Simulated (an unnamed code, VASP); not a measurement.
**One calculation of MgZr2O3, two programs**

```
Mg Zr O
1.0
     4.13874    0.00000    0.00000
     0.00000    4.13874    0.00000
     0.00000    0.00000    4.61415
Mg Zr O
1 2 3
Direct
  0.50000 0.50000 0.36432
  0.00000 0.50000 0.96632
  0.50000 0.00000 0.96632
  0.00000 0.50000 0.32720
  0.50000 0.00000 0.32720
  0.00000 0.00000 0.15870
```

Alike in both runs: task relaxation of cell and atoms; functional PBE; k mesh 3 × 3 × 3; occupations gaussian, width 0.15 eV; no spin polarisation.

|  | VASP | unnamed code |
| --- | --- | --- |
| version | VASP 6.6.1 | unnamed code |
| potentials or method | VASP PAW PBE potentials, release 64 (Mg, Zr_sv, O) | scalar-relativistic, plane waves, PAW |
| plane-wave cutoff (eV) | 600 | 420 |
| valence electrons in the cell | 44 | 52 |

```csv
,VASP,unnamed code,unnamed code less VASP
"gap on the k mesh at the Fermi level, each at its own relaxed structure (eV)",none,none,-
relaxed volume (Å³/atom),13.75,13.77,+0.018
relaxed length of the cell vector where the two differ most in proportion (Å),4.398,4.403,+0.0052
```

A gap of «none» marks a metal or a gap that the smearing closes. VASP's potentials hold 44 valence electrons a cell and the unnamed code's 52, so a difference there can come from the potentials and not from the codes.

The k mesh is coarse, so the values compare programs but aren't converged.

Time and hardware:

- unnamed code: 22 s of wall time on 1 thread of an Intel Xeon at 2.7 GHz, started by `dft run input.yaml --threads 1 --pin off --max-ram 2560MiB --backend cpu --events-out ev --progress --plain --runs-dir out`.

Each time is that of a single run on a host shared with other jobs, which can slow it. The unnamed code's time covers its whole relaxation, of 11 steps. The unnamed code was a development build.
